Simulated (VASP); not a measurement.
# PdSeO in VASP: settings compared, part 2 of 2

VASP 6.6.1.

**4. Single point, PBE (shear xy strain +2.0%)**

Input file INCAR:

```
SYSTEM = PdSeO
ALGO = Normal
DIPOL = 0.5 0.5 0.307
EDIFF = 1E-7
ENCUT = 520
GGA = PE
IDIPOL = 3
ISIF = 2
ISMEAR = -1
LASPH = .True.
LCHARG = .False.
LDIPOL = .True.
LREAL = .False.
LWAVE = .False.
NBANDS = 18
NELM = 60
PREC = Accurate
SIGMA = 0.02
```

Input file KPOINTS:

```
k-points
0
Gamma
  12 12 1
  0 0 0
```

Input file POSCAR:

```
PdSeO
1.0
    3.3791011233      0.0337910112      0.0000000000
   -1.6602866875      2.9094919092      0.0000000000
    0.0000000000      0.0000000000     29.3526821848
Pd O Se
1 1 1
Direct
    0.0014176578      0.0000271125      0.3116459537
    0.3359588419      0.6665796171      0.3434224031
    0.6626235003      0.3333932704      0.2647794387
```

Potentials or basis: VASP PAW PBE potentials, release 64 (Pd, O, Se).

On the command line:

```console
> cat potpaw_PBE.64/Pd/POTCAR potpaw_PBE.64/O/POTCAR potpaw_PBE.64/Se/POTCAR > POTCAR
> mpirun -np 1 vasp_std > vasp.out
```

OUTCAR:

```text
SYSTEM = PdSeO
   EDIFF = 1E-7
   ENCUT = 520
   GGA = PE
   ISIF = 2
   ISMEAR = -1
   LASPH = .True.
   LREAL = .False.
   NELM = 60
   PREC = Accurate

 ion  position               nearest neighbor table
   1  0.001  0.000  0.312-   2 2.15   2 2.16   2 2.17   3 2.39   3 2.39   3 2.39
   2  0.336  0.667  0.343-   1 2.15   1 2.16   1 2.17
   3  0.663  0.333  0.265-   1 2.39   1 2.39   1 2.39

  Warning from LATTYP: Monoclinic adjustment (A1->A3, A2->A1, A3->A2)!
  LATTYP: Found a simple monoclinic cell.
 ALAT       =     3.3498798567
 B/A-ratio  =     8.7623089306
 C/A-ratio  =     1.0087735139
 COS(beta)  =    -0.4869160342

  Lattice vectors:

 A1 = (  -1.6602866875,   2.9094919092,   0.0000000000)
 A2 = (   0.0000000000,   0.0000000000,  29.3526821848)
 A3 = (   3.3791011233,   0.0337910112,   0.0000000000)

Analysis of symmetry for initial positions (statically):
=====================================================================
 Subroutine PRICEL returns:
 Original cell was already a primitive cell.

 Routine SETGRP: Setting up the symmetry group for a
 simple monoclinic supercell.

 Subroutine GETGRP returns: Found  1 space group operations
 (whereof  1 operations were pure point group operations)
 out of a pool of  4 trial point group operations.

The static configuration has the point symmetry C_1 .

Analysis of symmetry for dynamics (positions and initial velocities):
=====================================================================
 Subroutine PRICEL returns:
 Original cell was already a primitive cell.

 Routine SETGRP: Setting up the symmetry group for a
 simple monoclinic supercell.

 Subroutine GETGRP returns: Found  1 space group operations
 (whereof  1 operations were pure point group operations)
 out of a pool of  4 trial point group operations.

The dynamic configuration has the point symmetry C_1 .

 Subroutine INISYM returns: Found  1 space group operations
 (whereof  1 operations are pure point group operations),
[... 122 lines left out ...]
   LORBIT       =      0    0 simple, 1 ext, 2 COOP (PROOUT), +10 PAW based schemes
   GGA     = PE    functional components
   LHFCALC =     F    Hartree Fock is set to
   AEXX    =    0.0000 exact exchange contribution
   IVDW    =     0    specifies the selected vdW correction
   LEPSILON=     F    determine dielectric tensor
   LRPA    =     F    only Hartree local field effects (RPA)
 non-spin polarized calculation
  energy-cutoff  :      520.00
  volume of cell :      290.23
 maximum number of plane-waves:      7852
 NGX is ok and might be reduce to    28
   NGX = 13   NGY = 13   NGZ =109

 number of electron      22.0000000 magnetization

 dipolmoment           0.000000      0.000000      0.149347 electrons x Angstroem

 Free energy of the ion-electron system (eV)
  ---------------------------------------------------
  ext. energy  EPLUGINS =         0.00000000
  ---------------------------------------------------
  free energy    TOTEN  =       -14.02861971 eV

  energy without entropy =      -14.02861704  energy(sigma->0) =      -14.02861837

 E-fermi :  -4.3348     XC(G=0):  -2.1480

 val. band max:       -4.5318772417   @ k =  -0.1667   0.2500   0.0000
 cond. band min:      -4.1669759538   @ k =   0.3333   0.3333   0.0000
 fundamental gap:      0.3649012879
 Fermi energy:        -4.3347570071

 k-point     1 :       0.0000    0.0000    0.0000
  band No.  band energies     occupation
      1     -21.5039      2.00000
      2     -18.4773      2.00000
      3      -9.9242      2.00000
      4      -9.8667      2.00000
      5      -9.7361      2.00000
      6      -7.5383      2.00000
[... 481 lines left out ...]
      5      -9.0573      2.00000
      6      -8.2702      2.00000
[... 10 lines left out ...]
     17       4.5319      0.00000
     18       4.8898      0.00000

 [... further k-points ...]

------------------------ aborting loop because EDIFF is reached ----------------------------------------

 vacuum level on the upper side and lower side of the slab       (xc-potential included)         1.310        -1.355

  FORCE on cell =-STRESS in cart. coord.  units (eV):
  Direction    XX          YY          ZZ          XY          YZ          ZX
  --------------------------------------------------------------------------------------
  -------------------------------------------------------------------------------------
  Total        1.2109855      1.2058826      0.6238740     -0.2479501     -0.0006852      0.0196460
  in kB        6.6851654      6.6569951      3.4440551     -1.3687921     -0.0037826      0.1084546
  external PRESSURE =       5.5954052 kB  Pullay stress =       0.0000000 kB

 VOLUME and BASIS-vectors are now :
 -----------------------------------------------------------------------------
  energy-cutoff  :      520.00
  volume of cell :      290.23
      direct lattice vectors                 reciprocal lattice vectors
     3.379101123  0.033791011  0.000000000     0.294257524  0.167916552  0.000000000
    -1.660286687  2.909491909  0.000000000    -0.003417524  0.341752430  0.000000000
     0.000000000  0.000000000 29.352682185     0.000000000  0.000000000  0.034068437

 POSITION                                       TOTAL-FORCE (eV/Angst)
 -----------------------------------------------------------------------------------
      0.00475      0.00013      9.14764        -0.003455      0.000199      0.056539
      0.02853      1.95076     10.08037         0.010470     -0.000420      0.246507
      1.68554      0.99240      7.77199        -0.007015      0.000220     -0.303045
 -----------------------------------------------------------------------------------
    total drift:                               -0.000123      0.000249     -0.000042

  FREE ENERGIE OF THE ION-ELECTRON SYSTEM (eV)
  ---------------------------------------------------
  free  energy   TOTEN  =       -14.0286197067 eV

  energy  without entropy=      -14.0286170390  energy(sigma->0) =      -14.02861837

 vacuum level on the upper side and lower side of the slab         3.166         0.443
```

Wall time 8.8 min (1 thread of Intel Xeon 6975P-C (Granite Rapids), shared host); peak memory 0.73 GiB.

What came out:

- Free energy: -14.0286 eV
- Largest force: 0.303 eV/Å
- Band gap on the k mesh: 0.36 eV (least direct gap 1.01 eV)

Forces in eV/Å, atoms in the order of the input:
```
Pd  -0.003  0.000  0.057
O    0.010  0.000  0.247
Se  -0.007  0.000 -0.303
```

Caveat: the cell differs from its parent crystal (shear xy strain +2.0%).

**5. Overview**

```tsv
level	cell	smearing	gap on the mesh (eV)	largest force (eV/Å)
r2SCAN	a = 3.379, b = 3.278, c = 29.353 Å, angles 90.0, 90.0, 121.0°, 3 atoms, uniaxial y strain -4.0%	gaussian 0.01 eV	0.43	0.04
r2SCAN	a = 3.447, b = 3.396, c = 29.353 Å, angles 90.0, 90.0, 120.5°, 3 atoms, uniaxial x strain +2.0%	gaussian 0.01 eV	0.54	0.03
PBE	a = 3.379, b = 3.350, c = 29.353 Å, angles 90.0, 90.0, 119.1°, 3 atoms, shear xy strain +2.0%	fermi-dirac 0.02 eV	0.36	0.30
```

Alike in all rows: task single point; potentials or basis VASP PAW PBE potentials, release 64 (Pd, O, Se); no spin polarisation; k mesh 12 × 12 × 1; cutoff (eV) 520.

Caveats: the PAW data sets were made with another functional, which shifts forces and pressure a little (at least some runs).

Total energies depend on the potentials used, so only differences within one code and one set of settings carry meaning.
